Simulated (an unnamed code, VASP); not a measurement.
**Two plane-wave programs on Re**

INCAR

```
SYSTEM = Re
PREC = Accurate
ENCUT = 520
EDIFF = 1E-6
ISMEAR = 0
SIGMA = 0.15
LREAL = .False.
LASPH = .True.
NELM = 60
ALGO = Fast
ISIF = 2
LWAVE = .False.
LCHARG = .False.
GGA = PS
NBANDS = 10
```

KPOINTS

```
Automatic mesh
0
Gamma
  20 20 20
  0 0 0
```

The input POSCAR:

```
Re
1.0
    0.0617187500      1.9750000000      1.9750000000
    1.9750000000      0.0617187500      1.9750000000
    2.0367187500      2.0367187500      0.0000000000
Re
1
Direct
    0.0000000000      0.0000000000      0.0000000000
```

Input for the unnamed code:

```yaml
crystal:
  lattice:
    - [0.06171875, 1.975, 1.975]
    - [1.975, 0.06171875, 1.975]
    - [2.03671875, 2.03671875, 0.0]
  atoms:
    - { symbol: Re, position: [0.0, 0.0, 0.0] }
basis:
  ecutwfc: 420
kpoints:
  mp_grid: { grid: [20, 20, 20] }
hamiltonian:
  xc: pbesol
scf:
  occupations: { method: gaussian, width: 0.15 }
output:
  forces: true
  stress: true
  eigenvalues: true
```

Change from the starting cell: strain +0.0625 x Voigt [0, 0, 0, 0, 0, 1], atoms carried along.

Alike in both runs: task single point; functional PBEsol; k mesh 20 × 20 × 20; occupations gaussian, width 0.15 eV; no spin polarisation.

```csv
,VASP,unnamed code
version,VASP 6.6.1,unnamed code
potentials or method,"VASP PAW PBE potentials, release 64 (Re)","scalar-relativistic, plane waves, PAW"
plane-wave cutoff (eV),520,420
valence electrons in the cell,7,15
```

```csv
,VASP,unnamed code,unnamed code less VASP
gap on the k mesh at the Fermi level (eV),none,none,-
pressure (GPa),-17.6,-17.2,+0.46
"traceless stress, the component that is largest in VASP (GPa)",-12.21,-12.33,-0.116
```

VASP's potentials were made for PBE, not for PBEsol. A gap of «none» marks a metal or a gap that the smearing closes. VASP's potentials hold 7 valence electrons a cell and the unnamed code's 15, so a difference there can come from the potentials and not from the codes.

Spin-orbit coupling is off throughout.

Time and hardware:

- unnamed code: 14 s of wall time on 1 thread of an Arm Neoverse V1, started by `dft run input.yaml --threads 1 --pin off --max-ram 2560MiB --backend cpu --events-out ev --progress --plain --runs-dir out`.

Each run was timed once on a shared host, so it is rough. A run may also have computed things that aren't shown. The unnamed code was a development build.
